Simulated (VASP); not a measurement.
TmSb2Cl2:

```xyz
5
Lattice="4.8537 0.0000 0.0000 0.0000 4.8537 0.0000 0.0000 0.0000 6.5838" Properties=species:S:1:pos:R:3 pbc="T T T"
Tm    0.0000    0.0000    0.0000
Sb    2.4268    2.4268    1.5801
Sb    2.4268    2.4268    5.0037
Cl    0.0000    2.4268    3.2919
Cl    2.4268    0.0000    3.2919
```

The cell was generated, and may not be a known phase.

- Program: VASP 6.6.1
- Task: relaxation of cell and atoms
- Functional: PBE
- Potentials or basis: VASP PAW PBE potentials, release 64 (Tm_3, Sb, Cl), 4f in core
- Cutoff: 500 eV
- k mesh: 4 × 4 × 4
- Occupations: gaussian, width 0.1 eV
- Spin: no spin polarisation

At the start: pressure -2.9 GPa; volume 31.02 Å³/atom.

Q: Where does the relaxation end?

A: Over 10 steps the energy falls by 167.1 meV/atom and the volume is 26.94 Å³/atom (-13.2 %); space group P4/mmm (No. 123, to 0.1 Å) before and after.

The path:
```tsv
step	energy change (eV)	largest force (eV/Å)	pressure (GPa)	volume (Å³)
1	0.0000	1.6199	-2.89	155.10
2	-0.3747	1.4213	-0.29	142.87
3	-0.4364	0.5737	2.48	134.98
4	-0.4424	0.8350	1.73	136.84
5	-0.6381	0.6403	1.29	136.68
6	-0.6449	1.0644	1.27	136.60
7	-0.7909	0.5723	-0.92	139.65
8	-0.7935	0.5204	-1.22	140.12
9	-0.8282	0.2178	-0.50	136.89
10	-0.8355	0.0147	0.05	134.68
```

Final structure:
```
Tm Sb Cl
1.0
     4.39315    0.00000    0.00000
     0.00000    4.39315    0.00000
     0.00000    0.00000    6.97828
Tm Sb Cl
1 2 2
Cartesian
  0.0000 0.0000 0.0000
  2.1966 2.1966 1.4428
  2.1966 2.1966 5.5355
  0.0000 2.1966 3.4891
  2.1966 0.0000 3.4891
```

Caveat: an odd number of electrons without spin polarisation forces a metal; a magnetic or distorted state may lie lower; the run has no spin polarisation.

The PBE cell relaxation behind this (5 atoms in its input) needed 3.4 min of wall time on one MPI rank of Intel Xeon 6975P-C (Granite Rapids). The command was `mpirun -np 1 vasp_std > vasp.out`. The host was shared, so the time is rough.
